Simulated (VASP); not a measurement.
# BP (P1) in VASP: single point with PBE

Aim: the single point of BP with PBE.

Everything below comes from runs of VASP 6.6.1. Logs are shortened: lines on timing, memory, paths and dates and some standing lists are left out, and cuts for length are marked.

### 1 The cell of the first run

The typed cell holds 16 atoms: a = 6.160 Å, b = 6.160 Å, c = 5.015 Å, α = 90.00°, β = 90.00°, γ = 120.00°.

### 2 Single point, PBE

INCAR

```
ALGO = Normal ; EDIFF = 1E-6
ENCUT = 520 ; GGA = PE
ISIF = 2 ; ISMEAR = -1
LASPH = True ; LCHARG = False
LREAL = Auto ; LWAVE = False
NBANDS = 46 ; NELM = 100
PREC = Accurate ; SIGMA = 0.039
```

KPOINTS

```
k-points
0
Gamma
  3 3 4
```

POSCAR

```
BP
1.0
    6.1598173775      0.0000000000      0.0000000000
   -3.0799086887      5.3345583316      0.0000000000
    0.0000000000      0.0000000000      5.0145727567
B P
8 8
Direct
    0.0112821919      0.0301983763      0.0152888399
   -0.0223252670     -0.0200968840      0.5531567961
   -0.0063564120      0.4981227751     -0.0365891590
    0.0220968709      0.5041427674      0.4298864738
    0.5067302118     -0.0090854757     -0.0927339222
    0.5155282527      0.0237656038      0.3989289012
    0.5092103502      0.4815427708      0.0047244304
    0.4996337226      0.4789065638      0.4893140690
    0.1807147514      0.3360371916      0.2639485085
    0.3199977084      0.1605639955      0.7415704548
    0.1650885853      0.8526608422      0.2555404143
    0.3242800836      0.6511703095      0.7685332703
    0.6883392851      0.3413371617      0.2608403674
    0.8231254128      0.1742549134      0.7470275499
    0.6680502388      0.8305221772      0.2605218956
    0.8179096021      0.6578171578      0.7850888183
```

Potentials or basis: VASP PAW PBE potentials, release 64 (B, P).

Run with:

```
> cat potpaw_PBE.64/B/POTCAR potpaw_PBE.64/P/POTCAR > POTCAR
> mpirun -np 1 vasp_std > vasp.out
```

OUTCAR:

```text
EDIFF = 1E-6
   ENCUT = 520
   GGA = PE
   ISIF = 2
   ISMEAR = -1
   LASPH = True
   LREAL = Auto
   NELM = 100
   PREC = Accurate

 ion  position               nearest neighbor table
   1  0.011  0.030  0.015-   9 2.06  11 2.14  10 2.15  15 2.21  14 2.23  16 2.30
   2  0.978  0.980  0.553-  10 2.06  16 2.07  14 2.10  15 2.21  11 2.25   9 2.40
   3  0.994  0.498  0.963-  16 2.00  12 2.02  14 2.04  13 2.21  11 2.39   9 2.40
   4  0.022  0.504  0.430-   9 1.93  13 1.97  11 2.06  12 2.34  14 2.38
   5  0.507  0.991  0.907-  14 1.88  12 1.94  10 2.08  15 2.47  11 2.53
   6  0.516  0.024  0.399-  13 1.83  15 1.97  11 2.00  14 2.40  10 2.48
   7  0.509  0.482  0.005-  16 1.99  13 2.14  10 2.17   9 2.18  12 2.23  15 2.26
   8  0.500  0.479  0.489-   9 2.04  13 2.09  10 2.12  15 2.20  16 2.26  12 2.32
   9  0.181  0.336  0.264-   4 1.93   8 2.04   1 2.06   7 2.18   2 2.40   3 2.40  10 2.93  11 2.93

  10  0.320  0.161  0.742-   2 2.06   5 2.08   8 2.12   1 2.15   7 2.17   6 2.48   9 2.93  11 2.94

  11  0.165  0.853  0.256-   6 2.00   4 2.06   1 2.14   2 2.25   3 2.39   5 2.53   9 2.93  10 2.94

  12  0.324  0.651  0.769-   5 1.94   3 2.02   7 2.23   8 2.32   4 2.34
  13  0.688  0.341  0.261-   6 1.83   4 1.97   8 2.09   7 2.14   3 2.21  14 2.92  16 2.93
  14  0.823  0.174  0.747-   5 1.88   3 2.04   2 2.10   1 2.23   4 2.38   6 2.40  13 2.92
  15  0.668  0.831  0.261-   6 1.97   8 2.20   2 2.21   1 2.21   7 2.26   5 2.47  16 2.94
  16  0.818  0.658  0.785-   7 1.99   3 2.00   2 2.07   8 2.26   1 2.30  13 2.93  15 2.94

  LATTYP: Found a hexagonal cell.
 ALAT       =     6.1598173775
 C/A-ratio  =     0.8140781535

  Lattice vectors:

 A1 = (   6.1598173775,   0.0000000000,   0.0000000000)
 A2 = (  -3.0799086887,   5.3345583316,   0.0000000000)
 A3 = (   0.0000000000,   0.0000000000,   5.0145727567)

Analysis of symmetry for initial positions (statically):
=====================================================================
 Subroutine PRICEL returns:
 Original cell was already a primitive cell.

 Routine SETGRP: Setting up the symmetry group for a
 hexagonal supercell.

 Subroutine GETGRP returns: Found  1 space group operations
 (whereof  1 operations were pure point group operations)
 out of a pool of 24 trial point group operations.

The static configuration has the point symmetry C_1 .

Analysis of symmetry for dynamics (positions and initial velocities):
=====================================================================
 Subroutine PRICEL returns:
 Original cell was already a primitive cell.

 Routine SETGRP: Setting up the symmetry group for a
 hexagonal supercell.

 Subroutine GETGRP returns: Found  1 space group operations
 (whereof  1 operations were pure point group operations)
 out of a pool of 24 trial point group operations.

The dynamic configuration has the point symmetry C_1 .

 Subroutine INISYM returns: Found  1 space group operations
 (whereof  1 operations are pure point group operations),
 and found     1 'primitive' translations

----------------------------------------------------------------------------------------

                                     Primitive cell

  volume of cell :     164.7784

  direct lattice vectors                    reciprocal lattice vectors
     6.159817377  0.000000000  0.000000000     0.162342475  0.093728472  0.000000000
    -3.079908689  5.334558332  0.000000000     0.000000000  0.187456944  0.000000000
     0.000000000  0.000000000  5.014572757     0.000000000  0.000000000  0.199418784

  length of vectors
     6.159817377  6.159817377  5.014572757     0.187456944  0.187456944  0.199418784

  position of ions in fractional coordinates (direct lattice)
     0.011282192  0.030198376  0.015288840
     0.977674733  0.979903116  0.553156796
     0.993643588  0.498122775  0.963410841
     0.022096871  0.504142767  0.429886474
     0.506730212  0.990914524  0.907266078
     0.515528253  0.023765604  0.398928901
[... 8 lines left out ...]
     0.668050239  0.830522177  0.260521896
     0.817909602  0.657817158  0.785088818

  ion indices of the primitive-cell ions
   primitive index   ion index
                 1           1
                 2           2
                 3           3
                 4           4
                 5           5
                 6           6
[... 8 lines left out ...]
                15          15
                16          16

----------------------------------------------------------------------------------------

 KPOINTS: k-points

Automatic generation of k-mesh.
 Grid dimensions read from file:
 generate k-points for:    3    3    4

 Generating k-lattice:

  Cartesian coordinates                     Fractional coordinates (reciprocal lattice)
     0.054114158  0.031242824  0.000000000     0.333333333  0.000000000  0.000000000
     0.000000000  0.062485648  0.000000000     0.000000000  0.333333333  0.000000000
     0.000000000  0.000000000  0.049854696     0.000000000  0.000000000  0.250000000

  Length of vectors
     0.062485648  0.062485648  0.049854696

  Shift w.r.t. Gamma in fractional coordinates (k-lattice)
     0.000000000  0.000000000  0.000000000

 Subroutine IBZKPT returns following result:
 ===========================================

 Found     19 irreducible k-points:

 Following reciprocal coordinates:
            Coordinates               Weight
  0.000000  0.000000  0.000000      1.000000
  0.333333  0.000000  0.000000      2.000000
  0.000000  0.333333  0.000000      2.000000
 -0.333333  0.333333  0.000000      2.000000
  0.333333  0.333333  0.000000      2.000000
  0.000000  0.000000  0.250000      2.000000
[... 11 lines left out ...]
 -0.333333  0.333333  0.500000      2.000000
  0.333333  0.333333  0.500000      2.000000
   k-points           NKPTS =     19   k-points in BZ     NKDIM =     19   number of bands    NBANDS=     46
   number of dos      NEDOS =    301   number of ions     NIONS =     16
   total plane-waves  NPLWV =  92160
   dimension x,y,z NGX =    48 NGY =   48 NGZ =   40
   dimension x,y,z NGXF=    96 NGYF=   96 NGZF=   80
   ions per type =               8   8
   NGX,Y,Z   is equivalent  to a cutoff of  12.95, 12.95, 13.26 a.u.
   NGXF,Y,Z  is equivalent  to a cutoff of  25.91, 25.91, 26.52 a.u.
 SYSTEM =  unknown system
   PREC   = accura    normal or accurate (medium, high low for compatibility)
   ISTART =      0    job   : 0-new  1-cont  2-samecut
   ICHARG =      2    charge: 1-file 2-atom 10-const
   ISPIN  =      1    spin polarized calculation?
   LNONCOLLINEAR =      F non collinear calculations
   LSORBIT =      F    spin-orbit coupling
   LASPH  =      T    aspherical Exc in radial PAW
   ENCUT  =  520.0 eV  38.22 Ry    6.18 a.u.  11.45 11.45  9.32*2*pi/ulx,y,z
   NELM   =    100;   NELMIN=  2; NELMDL= -5     # of ELM steps
   EDIFF  = 0.1E-05   stopping-criterion for ELM
   LREAL  =      T    real-space projection
   EDIFFG = 0.1E-04   stopping-criterion for IOM
   NSW    =      0    number of steps for IOM
   IBRION =     -1    ionic relax: 0-MD 1-quasi-New 2-CG
   NFREE  =      0    steps in history (QN), initial steepest desc. (CG)
   ISIF   =      2    stress and relaxation
   ISYM   =      2    0-nonsym 1-usesym 2-fastsym
   POTIM  = 0.5000    time-step for ionic-motion
   TEBEG  =    0.0;   TEEND  =   0.0 temperature during run
   PSTRESS=    0.0 pullay stress
   NELECT =      64.0000    total number of electrons
   NUPDOWN=      -1.0000    fix difference up-down
   EMIN   =  10.00;   EMAX   =-10.00  energy-range for DOS
   EFERMI =   0.00;   METHOD = LEGACY
   ISMEAR =    -1;   SIGMA  =   0.04  broadening in eV -4-tet -1-fermi 0-gaus
   EFERMI_NEDOS =   21; number of points for ismear=-14 and -15
   IALGO  =     38    algorithm
   IMIX   =      4    mixing-type and parameters
     AMIX     =   0.40;   BMIX     =  1.00
     AMIX_MAG =   1.60;   BMIX_MAG =  1.00
  volume/ion in A,a.u.               =      10.30        69.50
  Fermi-wavevector in a.u.,A,eV,Ry     =   1.194450  2.257184 19.411588  1.426711
  Thomas-Fermi vector in A             =   2.330440
   LORBIT       =      0    0 simple, 1 ext, 2 COOP (PROOUT), +10 PAW based schemes
   GGA     = PE    functional components
   LHFCALC =     F    Hartree Fock is set to
   AEXX    =    0.0000 exact exchange contribution
   IVDW    =     0    specifies the selected vdW correction
   LEPSILON=     F    determine dielectric tensor
   LRPA    =     F    only Hartree local field effects (RPA)
 non-spin polarized calculation
  energy-cutoff  :      520.00
  volume of cell :      164.78
 maximum number of plane-waves:      4482
 NGX is ok and might be reduce to    48
   NGX = 23   NGY = 23   NGZ = 19

 number of electron      64.0000000 magnetization

 Free energy of the ion-electron system (eV)
  ---------------------------------------------------
  ext. energy  EPLUGINS =         0.00000000
  ---------------------------------------------------
  free energy    TOTEN  =       -85.72060439 eV

  energy without entropy =      -85.70601827  energy(sigma->0) =      -85.71331133

 E-fermi :   9.6196     XC(G=0): -11.7826

 val. band max:        9.6165101865   @ k =   0.0000   0.0000   0.5000
 cond. band min:       9.6547749382   @ k =   0.3333   0.3333   0.2500
 fundamental gap:      0.0382647516
 Fermi energy:         9.6196363728

 k-point     1 :       0.0000    0.0000    0.0000
  band No.  band energies     occupation
      1      -7.3865      2.00000
      2      -3.4554      2.00000
      3      -3.3207      2.00000
      4      -3.1303      2.00000
      5      -2.9991      2.00000
      6      -2.7917      2.00000
[... 36 lines left out ...]
     43      13.3105      0.00000
     44      13.4846      0.00000

 k-point     2 :       0.3333    0.0000    0.0000
  band No.  band energies     occupation
      1      -6.8808      2.00000
      2      -5.3795      2.00000
      3      -3.9395      2.00000
      4      -3.7768      2.00000
      5      -2.7428      2.00000
      6      -1.5370      2.00000
[... 791 lines left out ...]
 k-point    19 :       0.3333    0.3333    0.5000
  band No.  band energies     occupation
      1      -5.0054      2.00000
      2      -4.7491      2.00000
      3      -4.6557      2.00000
      4      -4.5771      2.00000
      5      -4.3737      2.00000
      6      -4.1795      2.00000
[... 36 lines left out ...]
     43      13.7786      0.00000
     44      14.0375      0.00000
 [bands above 44 left out]

------------------------ aborting loop because EDIFF is reached ----------------------------------------

  FORCE on cell =-STRESS in cart. coord.  units (eV):
  Direction    XX          YY          ZZ          XY          YZ          ZX
  --------------------------------------------------------------------------------------
  -------------------------------------------------------------------------------------
  Total        2.8218518      6.1618407      9.6583386      1.2328075     -1.1902215     -3.2171236
  in kB       27.4375004     59.9129641     93.9102004     11.9868645    -11.5727917    -31.2808165
  external PRESSURE =      60.4202216 kB  Pullay stress =       0.0000000 kB

 VOLUME and BASIS-vectors are now :
 -----------------------------------------------------------------------------
  energy-cutoff  :      520.00
  volume of cell :      164.78
      direct lattice vectors                 reciprocal lattice vectors
     6.159817377  0.000000000  0.000000000     0.162342475  0.093728472  0.000000000
    -3.079908689  5.334558332  0.000000000     0.000000000  0.187456944  0.000000000
     0.000000000  0.000000000  5.014572757     0.000000000  0.000000000  0.199418784

 POSITION                                       TOTAL-FORCE (eV/Angst)
 -----------------------------------------------------------------------------------
     -0.02351      0.16109      0.07667        -0.058298     -0.377242      0.791560
      3.00429      5.22735      2.77384        -0.000834     -0.263211      0.196539
      4.58649      2.65727      4.83109         0.156510      0.101105     -1.349548
     -1.41660      2.68938      2.15570        -0.145052      0.840389     -0.976896
      0.06944      5.28609      4.54955        -1.353218     -0.736614     -1.029699
      3.10236      0.12678      2.00046        -0.193401     -1.639265     -1.189012
[... 8 lines left out ...]
      1.55714      4.43047      1.30641         0.512974      0.297680      0.725252
      3.01216      3.50916      3.93688        -0.165458      0.060184     -0.430263
 -----------------------------------------------------------------------------------
    total drift:                               -0.003882      0.008217     -0.001045

  FREE ENERGIE OF THE ION-ELECTRON SYSTEM (eV)
  ---------------------------------------------------
  free  energy   TOTEN  =       -85.7206043892 eV

  energy  without entropy=      -85.7060182701  energy(sigma->0) =      -85.71331133
```

Wall time 4.8 min (1 thread of AMD EPYC 7R43 (Zen 3), shared host); peak memory 0.28 GiB.

What came out:

| Item | Value |
| --- | --- |
| Free energy | -85.7206 eV |
| Pressure | 6.0 GPa |
| Largest force | 2.034 eV/Å |
| Band gap on the k mesh | zero (band 32 reaches 10.23 eV, above the bottom of band 33 at 9.08 eV) |

Forces in eV/Å, atoms in the order of the input:
```
B   -0.058 -0.377  0.792
B   -0.001 -0.263  0.197
B    0.157  0.101 -1.350
B   -0.145  0.840 -0.977
B   -1.353 -0.737 -1.030
B   -0.193 -1.639 -1.189
B   -0.828  0.580 -0.198
B    0.238  0.191  0.088
P    0.570 -0.346 -0.111
P    0.572  0.158  1.295
P    0.322 -0.099  1.053
P   -0.254 -0.563  0.478
P   -0.366  1.650  0.111
P    0.992  0.146  0.547
P    0.513  0.298  0.725
P   -0.165  0.060 -0.430
```

Stress tensor (GPa, compression positive):
```
 2.74  1.20 -3.13
 1.20  5.99 -1.16
-3.13 -1.16  9.39
```

Caveat: the k points lie up to 0.39 Å⁻¹ apart; forces of over 1 eV/Å act on the atoms, so gaps and moduli don't describe the material at rest.
